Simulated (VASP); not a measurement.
# Mg8SeS7 (P1) in VASP: further runs

Aim: see how the results for Mg8SeS7 move with the level of theory and the settings. Levels: PBEsol+D4, PBEsol. Tasks: single point.

Everything below comes from runs of VASP 6.6.1. Logs are shortened: lines on timing, memory, paths and dates and some standing lists are left out, and cuts for length are marked.

### 1 The cell of the first run

The typed cell holds 16 atoms: a = 7.374 Å, b = 7.374 Å, c = 7.374 Å, α = 60.00°, β = 60.00°, γ = 60.00°.

### 2 Single point, PBEsol+D4, collinear spin

Input file INCAR:

```
  PREC = Accurate
  ENCUT = 600
  EDIFF = 1E-6
  ISMEAR = -1
  SIGMA = 0.05
  LREAL = F
  LASPH = T
  NELM = 200
  ALGO = Normal
  ISIF = 2
  LWAVE = F
  LCHARG = T
  ISPIN = 2
  MAGMOM = 0.5 0.5 0.5 0.5 0.5 0.5 0.5 0.5 0.5 0.5 0.5 0.5 0.5 0.5 0.5 0.5
  LORBIT = 11
  GGA = PS
  IVDW = 13
  LELF = T
  LVHAR = T
  NBANDS = 50
  GGA_COMPAT = F
```

Input file KPOINTS:

```
Automatic mesh
0
Gamma
  2 2 2
  0.5 0.5 0.5
```

Input file POSCAR:

```
Mg8SeS7
1.0
    0.0000000000      5.2141120000      5.2141120000
    5.2141120000      0.0000000000      5.2141120000
    5.2141120000      5.2141120000      0.0000000000
Se S Mg
1 7 8
Direct
    0.7501210000      0.2260580000      0.2540440000
    0.2589090000      0.7268420000      0.7716570000
    0.2364730000      0.7463280000      0.2655900000
    0.7494350000      0.2330580000      0.7564390000
    0.2412130000      0.2573100000      0.7388540000
    0.7551240000      0.7472190000      0.2278400000
    0.2599260000      0.2440290000      0.2610720000
    0.7344110000      0.7433690000      0.7573720000
    0.9823230000      0.0062580000      0.0041640000
    0.4834140000      0.5054300000      0.4977090000
    0.0089080000      0.9923310000      0.5190420000
    0.4712010000      0.5174130000      0.0094240000
    0.9997320000      0.4971890000      0.0233160000
    0.4969200000      0.0048200000      0.5073360000
    0.4839140000      0.0076070000      0.0020310000
    0.0100340000      0.4859090000      0.4862240000
```

Potentials or basis: VASP PAW PBE potentials, release 64 (Se, S, Mg).

On the command line:

```bash
$ cat potpaw_PBE.64/Se/POTCAR potpaw_PBE.64/S/POTCAR potpaw_PBE.64/Mg/POTCAR > POTCAR
$ mpirun -np 1 vasp_std > vasp.out
```

OUTCAR:

```text
PREC = Accurate
   ENCUT = 600
   EDIFF = 1E-6
   ISMEAR = -1
   LREAL = F
   LASPH = T
   NELM = 200
   ISIF = 2
   ISPIN = 2
   LORBIT = 11
   GGA = PS
   IVDW = 13

 ion  position               nearest neighbor table
   1  0.750  0.226  0.254-   9 2.45  14 2.48  13 2.73  10 2.73  11 2.74  12 2.74
   2  0.259  0.727  0.772-  12 2.35  13 2.55  10 2.60  11 2.62   9 2.68  14 2.69
   3  0.236  0.746  0.266-  10 2.50  12 2.53  16 2.55  11 2.61  15 2.65   9 2.69
   4  0.749  0.233  0.756-  11 2.50   9 2.51  15 2.56  16 2.68  10 2.74  12 2.81
   5  0.241  0.257  0.739-  16 2.53  14 2.53  10 2.56  15 2.64   9 2.66  13 2.74
   6  0.755  0.747  0.228-  13 2.38   9 2.54  15 2.60  16 2.68  10 2.68  14 2.80
   7  0.260  0.244  0.261-  16 2.44  14 2.52  12 2.54  15 2.59  13 2.60  11 2.62
   8  0.734  0.743  0.757-  14 2.55  12 2.55  15 2.65  11 2.74  16 2.76  13 2.77
   9  0.982  0.006  0.004-   1 2.45   4 2.51   6 2.54   5 2.66   2 2.68   3 2.69  11 3.53  12 3.61
                            13 3.62  14 3.65
  10  0.483  0.505  0.498-   3 2.50   5 2.56   2 2.60   6 2.68   1 2.73   4 2.74  11 3.55  12 3.60
                            14 3.61  16 3.61
  11  0.009  0.992  0.519-   4 2.50   3 2.61   7 2.62   2 2.62   8 2.74   1 2.74  16 3.53   9 3.53
                            10 3.55  14 3.60
  12  0.471  0.517  0.009-   2 2.35   3 2.53   7 2.54   8 2.55   1 2.74   4 2.81  16 3.46  13 3.50
                            10 3.60   9 3.61  15 3.64  14 3.65
  13  1.000  0.497  0.023-   6 2.38   2 2.55   7 2.60   1 2.73   5 2.74   8 2.77  16 3.41  12 3.50
                            15 3.59   9 3.62
  14  0.497  0.005  0.507-   1 2.48   7 2.52   5 2.53   8 2.55   2 2.69   6 2.80  16 3.57  11 3.60
                            10 3.61  15 3.61   9 3.65  12 3.65
  15  0.484  0.008  0.002-   4 2.56   7 2.59   6 2.60   5 2.64   3 2.65   8 2.65  13 3.59  14 3.61
                            12 3.64
  16  0.010  0.486  0.486-   7 2.44   5 2.53   3 2.55   6 2.68   4 2.68   8 2.76  13 3.41  12 3.46
                            11 3.53  14 3.57  10 3.61

  LATTYP: Found a face centered cubic cell.
 ALAT       =    10.4282240000

  Lattice vectors:

 A1 = (   0.0000000000,   5.2141120000,   5.2141120000)
 A2 = (   5.2141120000,   0.0000000000,   5.2141120000)
 A3 = (   5.2141120000,   5.2141120000,   0.0000000000)

Analysis of symmetry for initial positions (statically):
=====================================================================
 Subroutine PRICEL returns:
 Original cell was already a primitive cell.

 Routine SETGRP: Setting up the symmetry group for a
 face centered cubic supercell.

 Subroutine GETGRP returns: Found  1 space group operations
 (whereof  1 operations were pure point group operations)
 out of a pool of 48 trial point group operations.

The static configuration has the point symmetry C_1 .

Analysis of symmetry for dynamics (positions and initial velocities):
=====================================================================
 Subroutine PRICEL returns:
 Original cell was already a primitive cell.

 Routine SETGRP: Setting up the symmetry group for a
 face centered cubic supercell.

 Subroutine GETGRP returns: Found  1 space group operations
 (whereof  1 operations were pure point group operations)
 out of a pool of 48 trial point group operations.

The dynamic configuration has the point symmetry C_1 .

Analysis of structural, dynamic, and magnetic symmetry:
=====================================================================
 Subroutine PRICEL returns:
 Original cell was already a primitive cell.

 Routine SETGRP: Setting up the symmetry group for a
 face centered cubic supercell.

 Subroutine GETGRP returns: Found  1 space group operations
 (whereof  1 operations were pure point group operations)
 out of a pool of 48 trial point group operations.

The overall configuration has the point symmetry C_1 .

 Subroutine INISYM returns: Found  1 space group operations
 (whereof  1 operations are pure point group operations),
 and found     1 'primitive' translations

----------------------------------------------------------------------------------------

                                     Primitive cell

  volume of cell :     283.5117

  direct lattice vectors                    reciprocal lattice vectors
     0.000000000  5.214112000  5.214112000    -0.095893606  0.095893606  0.095893606
     5.214112000  0.000000000  5.214112000     0.095893606 -0.095893606  0.095893606
[... 96 lines left out ...]
   ISTART =      0    job   : 0-new  1-cont  2-samecut
   ICHARG =      2    charge: 1-file 2-atom 10-const
   ISPIN  =      2    spin polarized calculation?
   LNONCOLLINEAR =      F non collinear calculations
   LSORBIT =      F    spin-orbit coupling
   LASPH  =      T    aspherical Exc in radial PAW
   ENCUT  =  600.0 eV  44.10 Ry    6.64 a.u.  14.73 14.73 14.73*2*pi/ulx,y,z
   NELM   =    200;   NELMIN=  2; NELMDL= -5     # of ELM steps
   EDIFF  = 0.1E-05   stopping-criterion for ELM
   LREAL  =      F    real-space projection
   EDIFFG = 0.1E-04   stopping-criterion for IOM
   NSW    =      0    number of steps for IOM
   IBRION =     -1    ionic relax: 0-MD 1-quasi-New 2-CG
   NFREE  =      0    steps in history (QN), initial steepest desc. (CG)
   ISIF   =      2    stress and relaxation
   ISYM   =      2    0-nonsym 1-usesym 2-fastsym
   POTIM  = 0.5000    time-step for ionic-motion
   TEBEG  =    0.0;   TEEND  =   0.0 temperature during run
   PSTRESS=    0.0 pullay stress
   NELECT =      64.0000    total number of electrons
   NUPDOWN=      -1.0000    fix difference up-down
   EMIN   =  10.00;   EMAX   =-10.00  energy-range for DOS
   EFERMI =   0.00;   METHOD = LEGACY
   ISMEAR =    -1;   SIGMA  =   0.05  broadening in eV -4-tet -1-fermi 0-gaus
   EFERMI_NEDOS =   21; number of points for ismear=-14 and -15
   IALGO  =     38    algorithm
   IMIX   =      4    mixing-type and parameters
     AMIX     =   0.40;   BMIX     =  1.00
     AMIX_MAG =   1.60;   BMIX_MAG =  1.00
  volume/ion in A,a.u.               =      17.72       119.58
  Fermi-wavevector in a.u.,A,eV,Ry     =   0.996807  1.883692 13.519081  0.993624
  Thomas-Fermi vector in A             =   2.128921
   LORBIT       =     11    0 simple, 1 ext, 2 COOP (PROOUT), +10 PAW based schemes
   GGA     = PS    functional components
   LHFCALC =     F    Hartree Fock is set to
   AEXX    =    0.0000 exact exchange contribution
   IVDW    =    13    specifies the selected vdW correction
   LEPSILON=     F    determine dielectric tensor
   LRPA    =     F    only Hartree local field effects (RPA)
 spin polarized calculation
  energy-cutoff  :      600.00
  volume of cell :      283.51
 maximum number of plane-waves:      9471
 NGX is ok and might be reduce to    60

 number of electron      63.9999999 magnetization       0.0129999

 number of electron      63.9999999 magnetization      -0.0003340

 Free energy of the ion-electron system (eV)
  ---------------------------------------------------
  ext. energy  EPLUGINS =         0.00000000
  ---------------------------------------------------
  free energy    TOTEN  =       -70.76424114 eV

  energy without entropy =      -70.76424114  energy(sigma->0) =      -70.76424114

 E-fermi :   4.9869     XC(G=0):  -9.8481

 val. band max:        3.8372906820   @ k =   0.2500   0.0000   0.0000
 cond. band min:       6.8821041297   @ k =   0.2500   0.0000   0.0000
 fundamental gap:      3.0448134476
 Fermi energy:         4.9868971575

 spin component 1

 k-point     1 :       0.2500    0.2500    0.2500
  band No.  band energies     occupation
      1      -9.0244      1.00000
      2      -8.1393      1.00000
      3      -7.9432      1.00000
      4      -7.7837      1.00000
      5      -7.6808      1.00000
      6      -7.5263      1.00000
[... 741 lines left out ...]
     43       9.8941      0.00000
     44      10.2490      0.00000
 Fermi energy:         4.9868971575

 spin component 2

 k-point     1 :       0.2500    0.2500    0.2500
  band No.  band energies     occupation
      1      -9.0243      1.00000
      2      -8.1393      1.00000
      3      -7.9432      1.00000
      4      -7.7837      1.00000
      5      -7.6808      1.00000
      6      -7.5263      1.00000
[... 741 lines left out ...]
     43       9.8941      0.00000
     44      10.2490      0.00000
 [bands above 44 left out]

------------------------ aborting loop because EDIFF is reached ----------------------------------------

  DFT-D4 for vdW energy calculation

  Edisp (eV):   -2.68417

  FORCE on cell =-STRESS in cart. coord.  units (eV):
  Direction    XX          YY          ZZ          XY          YZ          ZX
  --------------------------------------------------------------------------------------
  -------------------------------------------------------------------------------------
  Total       0.88630    -0.64288    -1.29519     0.18868     0.01328    -0.09636
  in kB       5.00866    -3.63302    -7.31933     1.06625     0.07505    -0.54454
  external pressure =       -1.98 kB  Pullay stress =        0.00 kB

 VOLUME and BASIS-vectors are now :
 -----------------------------------------------------------------------------
  energy-cutoff  :      600.00
  volume of cell :      283.51
      direct lattice vectors                 reciprocal lattice vectors
     0.000000000  5.214112000  5.214112000    -0.095893606  0.095893606  0.095893606
     5.214112000  0.000000000  5.214112000     0.095893606 -0.095893606  0.095893606
     5.214112000  5.214112000  0.000000000     0.095893606  0.095893606 -0.095893606

 POSITION                                       TOTAL-FORCE (eV/Angst)
 -----------------------------------------------------------------------------------
      2.50331      5.23583      5.08991         1.018812      0.087954      1.030751
      7.81334      5.37349      5.13982        -0.074345     -1.266383      0.231972
      5.27625      2.61781      5.12443         0.179159     -0.190998      0.388127
      5.15935      7.85180      5.12283         0.127263     -0.490335      0.321392
      5.19411      5.11018      2.59935         0.439477      0.558233     -0.259734
      5.08407      5.12528      7.83338         0.884451      0.378420     -0.590444
[... 8 lines left out ...]
      0.05025      2.53377      2.56285        -0.539690      0.000484      0.036674
      5.06881      2.58754      2.58590         1.127776     -0.224168     -0.368935
 -----------------------------------------------------------------------------------
    total drift:                               -0.000311     -0.000065     -0.000052

  FREE ENERGIE OF THE ION-ELECTRON SYSTEM (eV)
  ---------------------------------------------------
  free  energy   TOTEN  =       -73.4484076710 eV

  energy  without entropy=      -73.4484076710  energy(sigma->0) =      -73.44840767

 total charge

# of ion       s       p       d       tot
------------------------------------------
    1        1.435   2.565   0.015   4.015
    2        1.310   2.496   0.000   3.805
    3        1.309   2.485   0.000   3.795
    4        1.310   2.470   0.000   3.780
    5        1.310   2.477   0.000   3.786
    6        1.310   2.482   0.000   3.792
[... 8 lines left out ...]
   15        0.136   0.126   0.038   0.300
   16        0.140   0.133   0.042   0.315
--------------------------------------------------
tot         11.744  21.003   0.349  33.096

 magnetization (x)

# of ion       s       p       d       tot
------------------------------------------
    1        0.000   0.000  -0.000   0.000
    2        0.000   0.000   0.000   0.000
    3        0.000   0.000   0.000   0.000
    4        0.000   0.000   0.000   0.000
    5        0.000   0.000   0.000   0.000
    6        0.000   0.000   0.000   0.000
[... 8 lines left out ...]
   15       -0.000  -0.000  -0.000  -0.000
   16       -0.000  -0.000  -0.000  -0.000
--------------------------------------------------
tot          0.000   0.000  -0.000   0.000
```

Wall time 8.6 min (1 thread of AMD EPYC 9R45 (Zen 5), shared host); peak memory 0.85 GiB.

What came out:

```
Free energy                                           : -73.4484 eV
Pressure                                              : -0.2 GPa
Largest force                                         : 1.452 eV/Å
Band gap on the k mesh                                : 3.04 eV
Net moment                                            : 0.00 μB per cell
Valence electrons inside the program's atomic spheres : Se 4.01; S 3.81, 3.79, 3.78, 3.76 (each value once); Mg 0.33, 0.30, 0.34, 0.32 (each value once)
Dispersion energy per atom                            : -0.168 eV
```

Forces in eV/Å, atoms in the order of the input:
```
Se   1.019  0.088  1.031
S   -0.074 -1.266  0.232
S    0.179 -0.191  0.388
S    0.127 -0.490  0.321
S    0.439  0.558 -0.260
S    0.884  0.378 -0.590
S   -0.568 -0.417 -0.496
S   -0.103  0.244  0.244
Mg  -0.873  0.088  0.198
Mg  -0.011  0.512  0.173
Mg  -0.095 -0.135 -0.548
Mg  -0.431  0.936  0.556
Mg  -0.848 -0.618 -0.130
Mg  -0.235  0.537 -0.786
Mg  -0.540  0.000  0.037
Mg   1.128 -0.224 -0.369
```

Levels at points of the mesh, in eV from the valence-band top:
Spin up:
| k point | band 29 | band 30 | band 31 | band 32 | band 33 | band 34 | band 35 | band 36 |
| --- | --- | --- | --- | --- | --- | --- | --- | --- |
| (0.25, 0.25, 0.25) | -0.73 | -0.66 | -0.17 | -0.03 | 3.05 | 3.08 | 3.12 | 4.03 |
Spin down:
| k point | band 29 | band 30 | band 31 | band 32 | band 33 | band 34 | band 35 | band 36 |
| --- | --- | --- | --- | --- | --- | --- | --- | --- |
| (0.25, 0.25, 0.25) | -0.73 | -0.66 | -0.17 | -0.03 | 3.05 | 3.08 | 3.12 | 4.03 |

Caveat: the PAW data sets were made with another functional, which shifts forces and pressure a little; a shifted mesh leaves out Γ, where band edges can lie. A k mesh can miss the band edges.

### 3 Single point, PBEsol, collinear spin

Input file INCAR:

```
  PREC = Accurate
  ENCUT = 600
  EDIFF = 1E-6
  ISMEAR = -1
  SIGMA = 0.05
  LREAL = F
  LASPH = T
  NELM = 200
  ALGO = Normal
  ISIF = 2
  LWAVE = F
  LCHARG = F
  ISPIN = 2
  MAGMOM = 0.25 0.25 0.25 0.25 0.25 0.25 0.25 0.25 0.25 0.25 0.25 0.25 0.25 0.25 0.25 0.25
  LORBIT = 11
  GGA = PS
  NBANDS = 50
  GGA_COMPAT = F
```

KPOINTS is that of step 2.

POSCAR is that of step 2.

Potentials or basis: VASP PAW PBE potentials, release 64 (Se, S, Mg).

On the command line:

```bash
$ cat potpaw_PBE.64/Se/POTCAR potpaw_PBE.64/S/POTCAR potpaw_PBE.64/Mg/POTCAR > POTCAR
$ mpirun -np 1 vasp_std > vasp.out
```

OUTCAR:

```text
PREC = Accurate
   ENCUT = 600
   EDIFF = 1E-6
   ISMEAR = -1
   LREAL = F
   LASPH = T
   NELM = 200
   ISIF = 2
   ISPIN = 2
   LORBIT = 11
   GGA = PS

 ion  position               nearest neighbor table
   1  0.750  0.226  0.254-   9 2.45  14 2.48  13 2.73  10 2.73  11 2.74  12 2.74
   2  0.259  0.727  0.772-  12 2.35  13 2.55  10 2.60  11 2.62   9 2.68  14 2.69
   3  0.236  0.746  0.266-  10 2.50  12 2.53  16 2.55  11 2.61  15 2.65   9 2.69
   4  0.749  0.233  0.756-  11 2.50   9 2.51  15 2.56  16 2.68  10 2.74  12 2.81
   5  0.241  0.257  0.739-  16 2.53  14 2.53  10 2.56  15 2.64   9 2.66  13 2.74
   6  0.755  0.747  0.228-  13 2.38   9 2.54  15 2.60  16 2.68  10 2.68  14 2.80
   7  0.260  0.244  0.261-  16 2.44  14 2.52  12 2.54  15 2.59  13 2.60  11 2.62
[... 1779 lines left out ...]
      5.08407      5.12528      7.83338         0.887570      0.378257     -0.589704
[... 8 lines left out ...]
      0.05025      2.53377      2.56285        -0.539776     -0.000966      0.035570
      5.06881      2.58754      2.58590         1.126340     -0.225969     -0.368876
 -----------------------------------------------------------------------------------
    total drift:                               -0.000291     -0.000003     -0.000008

  FREE ENERGIE OF THE ION-ELECTRON SYSTEM (eV)
  ---------------------------------------------------
  free  energy   TOTEN  =       -70.7642410473 eV

  energy  without entropy=      -70.7642410472  energy(sigma->0) =      -70.76424105

 total charge

# of ion       s       p       d       tot
------------------------------------------
    1        1.435   2.565   0.015   4.015
    2        1.310   2.496   0.000   3.805
    3        1.309   2.485   0.000   3.795
    4        1.310   2.470   0.000   3.780
    5        1.310   2.477   0.000   3.786
    6        1.310   2.482   0.000   3.792
[... 8 lines left out ...]
   15        0.136   0.126   0.038   0.300
   16        0.140   0.133   0.042   0.315
--------------------------------------------------
tot         11.744  21.003   0.349  33.096

 magnetization (x)

# of ion       s       p       d       tot
------------------------------------------
    1        0.000   0.000  -0.000   0.000
    2        0.000   0.000   0.000   0.000
    3        0.000   0.000   0.000   0.000
    4        0.000   0.000   0.000   0.000
    5        0.000   0.000   0.000   0.000
    6        0.000   0.000   0.000   0.000
[... 8 lines left out ...]
   15        0.000  -0.000   0.000   0.000
   16        0.000  -0.000   0.000   0.000
--------------------------------------------------
tot          0.000   0.000   0.000   0.000
```

stdout:

```text
POSCAR found type information on POSCAR SeS Mg
 POSCAR found :  3 types and      16 ions
 scaLAPACK will be used
 -----------------------------------------------------------------------------
|                                                                             |
|                                                                             |
|     You enforced a specific xc type in the INCAR file but a different       |
|     I HOPE YOU KNOW WHAT YOU ARE DOING!                                     |
|                                                                             |
 -----------------------------------------------------------------------------

 LDA part: xc-table for (Slater+PW92), standard interpolation
 POSCAR, INCAR and KPOINTS ok, starting setup
 FFT: planning ... GRIDC
 FFT: planning ... GRID_SOFT
 FFT: planning ... GRID
 WAVECAR not read
 entering main loop
```

Run time: 8.2 min. Hardware: 1 thread of AMD EPYC 9R45 (Zen 5), shared host; peak memory 0.85 GiB.

What came out:

| Item | Value |
| --- | --- |
| Free energy | -70.7642 eV |
| Pressure | 1.2 GPa |
| Largest force | 1.452 eV/Å |
| Band gap on the k mesh | 3.04 eV |
| Net moment | 0.00 μB per cell |
| Valence electrons inside the program's atomic spheres | Se 4.01; S 3.81, 3.79, 3.78, 3.76 (each value once); Mg 0.33, 0.30, 0.34, 0.32 (each value once) |

Forces on the atoms (eV/Å):
```
Se   1.020  0.087  1.030
S   -0.073 -1.268  0.232
S    0.178 -0.193  0.387
S    0.130 -0.491  0.321
S    0.440  0.558 -0.260
S    0.888  0.378 -0.590
S   -0.569 -0.416 -0.495
S   -0.104  0.247  0.246
Mg  -0.873  0.090  0.198
Mg  -0.015  0.512  0.174
Mg  -0.095 -0.136 -0.548
Mg  -0.430  0.940  0.554
Mg  -0.849 -0.617 -0.132
Mg  -0.235  0.536 -0.784
Mg  -0.540 -0.001  0.036
Mg   1.126 -0.226 -0.369
```

Levels at points of the mesh, in eV from the valence-band top:
Spin up:
```csv
k point,band 28,band 29,band 30,band 31,band 32,band 33,band 34,band 35,band 36,band 37
"(0.25, 0.25, 0.25)",-0.86,-0.73,-0.66,-0.17,-0.03,3.05,3.08,3.12,4.03,4.30
```
Spin down:
```tsv
k point	band 30	band 31	band 32	band 33	band 34	band 35
(0.25, 0.25, 0.25)	-0.66	-0.17	-0.03	3.05	3.08	3.12
```

Caveat: the PAW data sets were made with another functional, which shifts forces and pressure a little; a shifted mesh leaves out Γ, where band edges can lie. A k mesh can miss the band edges.
